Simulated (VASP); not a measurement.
# ThGe3 (I4/mmm) in VASP: a series of runs

ThGe3 is run at these levels: PBEsol; tasks: relaxation of shape and atoms at fixed volume, single point.

All numbers are computed with VASP 6.6.1; they aren't measurements. Logs are shortened: lines on timing, memory, paths and dates and some standing lists are left out, and cuts for length are marked.

## Step 1: The cell of the first run

Symmetry: I4/mmm, No. 139, tetragonal system. The conventional cell has a = 4.285 Å, b = 4.285 Å, c = 10.109 Å, α = 90.00°, β = 90.00°, γ = 90.00°. Within 4.0 Å of Th (site symmetry 4/mmm) lie 12 Ge at 3.03 to 3.31 Å. Within 4.0 Å of Ge (site symmetry 4/mmm) lie 4 Th at 3.03 Å and 8 Ge at 3.31 Å. Within 4.0 Å of Ge (site symmetry -4m2) lie 8 Ge at 3.03 to 3.31 Å and 4 Th at 3.31 Å.

## Step 2: Relaxation of shape and atoms at fixed volume, PBEsol (23.21 Å³/atom)

The input, INCAR:

```
PREC = Accurate
ENCUT = 600
EDIFF = 1E-6
ISMEAR = 0
SIGMA = 0.05
LREAL = F
LASPH = T
NELM = 100
ALGO = Normal
ISIF = 4
LWAVE = F
LCHARG = F
GGA = PS
IBRION = 2
NSW = 60
EDIFFG = -0.04
```

The input, KPOINTS:

```
Automatic mesh
0
Gamma
  6 6 6
```

The input, POSCAR:

```
ThGe3
1.0
   -2.1427455737      2.1427455737      5.0547060374
    2.1427455737     -2.1427455737      5.0547060374
    2.1427455737      2.1427455737     -5.0547060374
Th Ge
1 3
Direct
    0.0000000000      0.0000000000      0.0000000000
    0.5000000000      0.5000000000      0.0000000000
    0.7500000000      0.2500000000      0.5000000000
    0.2500000000      0.7500000000      0.5000000000
```

Potentials or basis: VASP PAW PBE potentials, release 64 (Th, Ge_d).

The run is started by

```bash
cat potpaw_PBE.64/Th/POTCAR potpaw_PBE.64/Ge_d/POTCAR > POTCAR
mpirun -np 1 vasp_std > vasp.out
```

OUTCAR:

```text
PREC = Accurate
   ENCUT = 600
   EDIFF = 1E-6
   ISMEAR = 0
   LREAL = F
   LASPH = T
   NELM = 100
   ISIF = 4
   GGA = PS
   IBRION = 2
   NSW = 60
   EDIFFG = -0.04

 ion  position               nearest neighbor table
   1  0.000  0.000  0.000-   2 3.03   2 3.03   2 3.03   2 3.03   4 3.31   3 3.31   4 3.31   4 3.31
                             3 3.31   3 3.31   4 3.31   3 3.31
   2  0.500  0.500  0.000-   1 3.03   1 3.03   1 3.03   1 3.03
   3  0.750  0.250  0.500-   1 3.31   1 3.31   1 3.31   1 3.31
   4  0.250  0.750  0.500-   1 3.31   1 3.31   1 3.31   1 3.31

  LATTYP: Found a body centered tetragonal cell.
 ALAT       =     4.2854911474
 C/A-ratio  =     2.3589856395

  Lattice vectors:

 A1 = (  -2.1427455737,   2.1427455737,   5.0547060374)
 A2 = (   2.1427455737,  -2.1427455737,   5.0547060374)
 A3 = (   2.1427455737,   2.1427455737,  -5.0547060374)

Analysis of symmetry for initial positions (statically):
=====================================================================
 Subroutine PRICEL returns:
 Original cell was already a primitive cell.

 Routine SETGRP: Setting up the symmetry group for a
 body centered tetragonal supercell.

 Subroutine GETGRP returns: Found 16 space group operations
 (whereof 16 operations were pure point group operations)
 out of a pool of 16 trial point group operations.

The static configuration has the point symmetry D_4h.

Analysis of symmetry for dynamics (positions and initial velocities):
=====================================================================
 Subroutine PRICEL returns:
 Original cell was already a primitive cell.

 Routine SETGRP: Setting up the symmetry group for a
 body centered tetragonal supercell.

 Subroutine GETGRP returns: Found 16 space group operations
 (whereof 16 operations were pure point group operations)
 out of a pool of 16 trial point group operations.

The dynamic configuration has the point symmetry D_4h.

 Subroutine INISYM returns: Found 16 space group operations
 (whereof 16 operations are pure point group operations),
 and found     1 'primitive' translations

----------------------------------------------------------------------------------------

                                     Primitive cell

  volume of cell :      92.8319

  direct lattice vectors                    reciprocal lattice vectors
    -2.142745574  2.142745574  5.054706037     0.000000000  0.233345483  0.098917721
     2.142745574 -2.142745574  5.054706037     0.233345483  0.000000000  0.098917721
     2.142745574  2.142745574 -5.054706037     0.233345483  0.233345483  0.000000000

  length of vectors
     5.893451477  5.893451477  5.893451477     0.253445911  0.253445911  0.330000346

  position of ions in fractional coordinates (direct lattice)
     0.000000000  0.000000000  0.000000000
     0.500000000  0.500000000  0.000000000
     0.750000000  0.250000000  0.500000000
     0.250000000  0.750000000  0.500000000

  ion indices of the primitive-cell ions
   primitive index   ion index
                 1           1
                 2           2
                 3           3
                 4           4

----------------------------------------------------------------------------------------

 KPOINTS: Automatic mesh

Automatic generation of k-mesh.
 Grid dimensions read from file:
 generate k-points for:    6    6    6

 Generating k-lattice:

[... 56 lines left out ...]
   LNONCOLLINEAR =      F non collinear calculations
   LSORBIT =      F    spin-orbit coupling
   LASPH  =      T    aspherical Exc in radial PAW
   ENCUT  =  600.0 eV  44.10 Ry    6.64 a.u.  11.77 11.77 11.77*2*pi/ulx,y,z
   NELM   =    100;   NELMIN=  2; NELMDL= -5     # of ELM steps
   EDIFF  = 0.1E-05   stopping-criterion for ELM
   LREAL  =      F    real-space projection
   EDIFFG = -.4E-01   stopping-criterion for IOM
   NSW    =     60    number of steps for IOM
   IBRION =      2    ionic relax: 0-MD 1-quasi-New 2-CG
   NFREE  =      1    steps in history (QN), initial steepest desc. (CG)
   ISIF   =      4    stress and relaxation
   ISYM   =      2    0-nonsym 1-usesym 2-fastsym
   POTIM  = 0.5000    time-step for ionic-motion
   TEBEG  =    0.0;   TEEND  =   0.0 temperature during run
   PSTRESS=    0.0 pullay stress
   NELECT =      54.0000    total number of electrons
   NUPDOWN=      -1.0000    fix difference up-down
   EMIN   =  10.00;   EMAX   =-10.00  energy-range for DOS
   EFERMI =   0.00;   METHOD = LEGACY
   ISMEAR =     0;   SIGMA  =   0.05  broadening in eV -4-tet -1-fermi 0-gaus
   EFERMI_NEDOS =   21; number of points for ismear=-14 and -15
   IALGO  =     38    algorithm
   IMIX   =      4    mixing-type and parameters
     AMIX     =   0.40;   BMIX     =  1.00
     AMIX_MAG =   1.60;   BMIX_MAG =  1.00
  volume/ion in A,a.u.               =      23.21       156.62
  Fermi-wavevector in a.u.,A,eV,Ry     =   1.366597  2.582493 25.410059  1.867587
  Thomas-Fermi vector in A             =   2.492723
   LORBIT       =      0    0 simple, 1 ext, 2 COOP (PROOUT), +10 PAW based schemes
   GGA     = PS    functional components
   LHFCALC =     F    Hartree Fock is set to
   AEXX    =    0.0000 exact exchange contribution
   IVDW    =     0    specifies the selected vdW correction
   LEPSILON=     F    determine dielectric tensor
   LRPA    =     F    only Hartree local field effects (RPA)
 conjugate gradient relaxation of ions
 non-spin polarized calculation
 Gauss-broadening in eV      SIGMA  =   0.05
  energy-cutoff  :      600.00
  volume of cell :       92.83
 maximum number of plane-waves:      3132
   NGX = 23   NGY = 23   NGZ = 23

--------------------------------------- Ionic step        1  -------------------------------------------

 number of electron      54.0000000 magnetization

 Free energy of the ion-electron system (eV)
  ---------------------------------------------------
  ext. energy  EPLUGINS =         0.00000000
  ---------------------------------------------------
  free energy    TOTEN  =       -24.22526083 eV

  energy without entropy =      -24.22238373  energy(sigma->0) =      -24.22382228

------------------------ aborting loop because EDIFF is reached ----------------------------------------

  FORCE on cell =-STRESS in cart. coord.  units (eV):
  Direction    XX          YY          ZZ          XY          YZ          ZX
  --------------------------------------------------------------------------------------
  -------------------------------------------------------------------------------------
  Total       -3.9686551     -3.9686551     -4.2251653      0.0000000     -0.0000000      0.0000000
  in kB      -68.4946784    -68.4946784    -72.9217653      0.0000000     -0.0000000      0.0000000
  external PRESSURE =     -69.9703740 kB  Pullay stress =       0.0000000 kB

 VOLUME and BASIS-vectors are now :
 -----------------------------------------------------------------------------
  energy-cutoff  :      600.00
  volume of cell :       92.83
      direct lattice vectors                 reciprocal lattice vectors
    -2.142745574  2.142745574  5.054706037     0.000000000  0.233345483  0.098917721
     2.142745574 -2.142745574  5.054706037     0.233345483  0.000000000  0.098917721
     2.142745574  2.142745574 -5.054706037     0.233345483  0.233345483  0.000000000

 POSITION                                       TOTAL-FORCE (eV/Angst)
 -----------------------------------------------------------------------------------
      0.00000      0.00000      0.00000        -0.000000     -0.000000     -0.000000
      0.00000      0.00000      5.05471        -0.000000     -0.000000     -0.000000
      0.00000      2.14275      2.52735         0.000000     -0.000000     -0.000000
      2.14275      0.00000      2.52735        -0.000000      0.000000      0.000000
 -----------------------------------------------------------------------------------
    total drift:                                0.000000     -0.000000      0.000000

  FREE ENERGIE OF THE ION-ELECTRON SYSTEM (eV)
  ---------------------------------------------------
  free  energy   TOTEN  =       -24.2252608331 eV

  energy  without entropy=      -24.2223837321  energy(sigma->0) =      -24.22382228

--------------------------------------- Ionic step        2  -------------------------------------------

 number of electron      54.0000001 magnetization

 Free energy of the ion-electron system (eV)
  ---------------------------------------------------
  ext. energy  EPLUGINS =         0.00000000
  ---------------------------------------------------
  free energy    TOTEN  =       -24.22556432 eV

  energy without entropy =      -24.22262500  energy(sigma->0) =      -24.22409466

 E-fermi :   6.2513     XC(G=0): -11.0336

 val. band max:        6.2070973816   @ k =  -0.1667   0.1667   0.1667
 cond. band min:       6.2681161949   @ k =  -0.3333   0.5000   0.3333
 fundamental gap:      0.0610188132
 Fermi energy:         6.2512977774

 k-point     1 :       0.0000    0.0000    0.0000
  band No.  band energies     occupation
      1     -33.1806      2.00000
      2     -18.0739      2.00000
      3     -18.0436      2.00000
      4     -17.9990      2.00000
      5     -17.9990      2.00000
      6     -17.9937      2.00000
[... 829 lines left out ...]
     31       8.2043      0.00000
     32       8.6263      0.00000

 [... further k-points ...]
[... 5 lines left out ...]
  --------------------------------------------------------------------------------------
  -------------------------------------------------------------------------------------
  Total       -4.0519349     -4.0519349     -4.0974191      0.0000000     -0.0000000      0.0000000
  in kB      -69.9319980    -69.9319980    -70.7170062      0.0000000     -0.0000000      0.0000000
  external PRESSURE =     -70.1936674 kB  Pullay stress =       0.0000000 kB

 VOLUME and BASIS-vectors are now :
 -----------------------------------------------------------------------------
  energy-cutoff  :      600.00
  volume of cell :       92.83
      direct lattice vectors                 reciprocal lattice vectors
    -2.144957515  2.144957515  5.044286301     0.000000000  0.233104850  0.099122050
     2.144957515 -2.144957515  5.044286301     0.233104850  0.000000000  0.099122050
     2.144957515  2.144957515 -5.044286301     0.233104850  0.233104850  0.000000000

 POSITION                                       TOTAL-FORCE (eV/Angst)
 -----------------------------------------------------------------------------------
      2.14496      2.14496      5.04429        -0.000000      0.000000     -0.000000
      2.14496      2.14496      0.00000        -0.000000      0.000000     -0.000000
      0.00000      2.14496      2.52214         0.000000     -0.000000     -0.000000
      2.14496      0.00000      2.52214        -0.000000     -0.000000      0.000000
 -----------------------------------------------------------------------------------
    total drift:                               -0.000000     -0.000000      0.000000

  FREE ENERGIE OF THE ION-ELECTRON SYSTEM (eV)
  ---------------------------------------------------
  free  energy   TOTEN  =       -24.2255643178 eV

  energy  without entropy=      -24.2226249961  energy(sigma->0) =      -24.22409466

 reached required accuracy - stopping structural energy minimisation
```

It took 1.8 min on 1 thread of Intel Xeon 6975P-C (Granite Rapids), shared host; peak memory 0.42 GiB.

Results:

* Free energy: -24.2256 eV
* Energy gained by relaxing: 0.1 meV/atom
* Ionic steps: 2
* Pressure after relaxing: -7.0 GPa
* Band gap on the k mesh: zero (bands 27 and 28 overlap by 0.77 eV)

Step by step:
```tsv
step	energy change (eV)	largest force (eV/Å)	pressure (GPa)	volume (Å³)
1	0.0000	0.0000	-7.00	92.83
2	-0.0003	0.0000	-7.02	92.83
```

Final structure:
```
Th Ge
1.0
    -2.14496    2.14496    5.04429
     2.14496   -2.14496    5.04429
     2.14496    2.14496   -5.04429
Th Ge
1 3
Cartesian
  2.1450 2.1450 5.0443
  2.1450 2.1450 0.0000
  0.0000 2.1450 2.5221
  2.1450 0.0000 2.5221
```

Caveat: the PAW data sets were made with another functional, which shifts forces and pressure a little; spin-orbit coupling is left out, which moves the levels of the heavy elements.

## Step 3: Single point, PBEsol

This run uses another cell than the first one, of 20.96 Å³/atom.

The input, INCAR:

```
SYSTEM = ThGe3
  ALGO = Normal
  EDIFF = 1E-7
  ENCUT = 520
  GGA = PS
  ISIF = 2
  ISMEAR = 0
  LASPH = .TRUE.
  LCHARG = .TRUE.
  LELF = .TRUE.
  LREAL = .FALSE.
  LVHAR = .TRUE.
  LWAVE = .FALSE.
  NBANDS = 35
  NELM = 100
  PREC = Accurate
  SIGMA = 0.05
```

The input, KPOINTS:

```
k-points
0
G
  10 10 10
  0 0 0
```

The input, POSCAR:

```
ThGe3
1.0
   -2.0913222573      2.0913222573      4.7914784835
    2.0913222573     -2.0913222573      4.7914784835
    2.0913222573      2.0913222573     -4.7914784835
Th Ge
1 3
Direct
    0.0000000000      0.0000000000      0.0000000000
    0.5000000000      0.5000000000      0.0000000000
    0.7500000000      0.2500000000      0.5000000000
    0.2500000000      0.7500000000      0.5000000000
```

Potentials or basis: VASP PAW PBE potentials, release 64 (Th, Ge_d).

The run is started by

```bash
cat potpaw_PBE.64/Th/POTCAR potpaw_PBE.64/Ge_d/POTCAR > POTCAR
mpirun -np 1 vasp_std > vasp.out
```

Run time: 5.3 min. Hardware: 1 thread of Intel Xeon 6975P-C (Granite Rapids), shared host; peak memory 0.45 GiB.

It converged, with:

```
Free energy            : -24.4454 eV
Pressure               : 0.1 GPa
Band gap on the k mesh : zero (bands 27 and 28 overlap by 1.04 eV)
```

Stress tensor (GPa, compression positive):
```
0.05 0.00 0.00
0.00 0.05 0.00
0.00 0.00 0.27
```

Levels at points of the mesh, in eV from the Fermi level:
```csv
k point,band 24,band 25,band 26,band 27,band 28,band 29,band 30,band 31
"(0.00, 0.00, 0.00)",-2.81,-2.81,-2.40,-0.34,-0.34,2.30,2.50,2.57
"(0.50, 0.00, 0.00)",-2.64,-1.30,-0.20,-0.10,-0.10,0.13,0.64,2.31
"(0.50, 0.50, 0.00)",-3.84,-2.42,-1.84,0.25,1.22,1.65,2.56,2.61
"(0.50, 0.50, 0.50)",-2.27,-1.29,0.30,0.48,0.48,1.03,1.11,1.42
```

Caveat: the PAW data sets were made with another functional, which shifts forces and pressure a little; spin-orbit coupling is left out, which moves the levels of the heavy elements.

## Step 4: Single point, PBEsol

This run uses another cell than the first one, of 20.97 Å³/atom.

The input, INCAR:

```
PREC = Accurate ; ENCUT = 520
EDIFF = 1E-6 ; ISMEAR = 0
SIGMA = 0.05 ; LREAL = False
LASPH = True ; NELM = 100
ALGO = Normal ; ISIF = 2
LWAVE = False ; LCHARG = False
GGA = PS ; NBANDS = 35
```

The input, KPOINTS:

```
Automatic mesh
0
Gamma
  10 10 10
```

The input, POSCAR:

```
ThGe3
1.0
   -2.0917824678      2.0917824678      4.7925328828
    2.0917824678     -2.0917824678      4.7925328828
    2.0917824678      2.0917824678     -4.7925328828
Th Ge
1 3
Direct
    0.0000000000      0.0000000000      0.0000000000
    0.5000000000      0.5000000000      0.0000000000
    0.7500000000      0.2500000000      0.5000000000
    0.2500000000      0.7500000000      0.5000000000
```

The run is started by

```bash
cat potpaw_PBE.64/Th/POTCAR potpaw_PBE.64/Ge_d/POTCAR > POTCAR
mpirun -np 1 vasp_std > vasp.out
```

Wall time 5.1 min (1 thread of Intel Xeon 6975P-C (Granite Rapids), shared host); peak memory 0.45 GiB.

It converged, with:

* Free energy: -24.4455 eV
* Pressure: 0.1 GPa
* Band gap on the k mesh: zero (bands 27 and 28 overlap by 1.04 eV)

Stress tensor (GPa, compression positive):
```
0.03 0.00 0.00
0.00 0.03 0.00
0.00 0.00 0.26
```

Levels at points of the mesh, in eV from the Fermi level:
| k point | band 24 | band 25 | band 26 | band 27 | band 28 | band 29 | band 30 | band 31 |
| --- | --- | --- | --- | --- | --- | --- | --- | --- |
| (0.00, 0.00, 0.00) | -2.81 | -2.81 | -2.40 | -0.34 | -0.34 | 2.30 | 2.50 | 2.57 |
| (0.50, 0.00, 0.00) | -2.64 | -1.30 | -0.20 | -0.10 | -0.10 | 0.12 | 0.64 | 2.31 |
| (0.50, 0.50, 0.00) | -3.84 | -2.42 | -1.84 | 0.25 | 1.22 | 1.65 | 2.55 | 2.61 |
| (0.50, 0.50, 0.50) | -2.26 | -1.29 | 0.30 | 0.48 | 0.48 | 1.03 | 1.11 | 1.42 |

Caveat: the PAW data sets were made with another functional, which shifts forces and pressure a little; spin-orbit coupling is left out, which moves the levels of the heavy elements.

## Step 5: Overview

| task | cell | k mesh | cutoff (eV) | gap on the mesh (eV) | pressure (GPa) |
| --- | --- | --- | --- | --- | --- |
| relaxation of shape and atoms at fixed volume | relaxed from a = 5.893 Å, angles 137.4, 137.4, 61.9°, 4 atoms | 6 × 6 × 6 | 600 | none | -7.0 |
| single point | a = 5.631 Å, angles 136.4, 136.4, 63.4°, 4 atoms | 10 × 10 × 10 | 520 | none | 0.1 |
| single point | a = 5.632 Å, angles 136.4, 136.4, 63.4°, 4 atoms | 10 × 10 × 10 | 520 | none | 0.1 |

Alike in all rows: level PBEsol; potentials or basis VASP PAW PBE potentials, release 64 (Th, Ge_d); no spin polarisation; smearing gaussian 0.05 eV.

Caveats: the PAW data sets were made with another functional, which shifts forces and pressure a little; spin-orbit coupling is left out, which moves the levels of the heavy elements.

Absolute energies hang on the potentials; compare differences alone.

The gap in the log of VASP goes by the Fermi energy; the results here count the filled bands.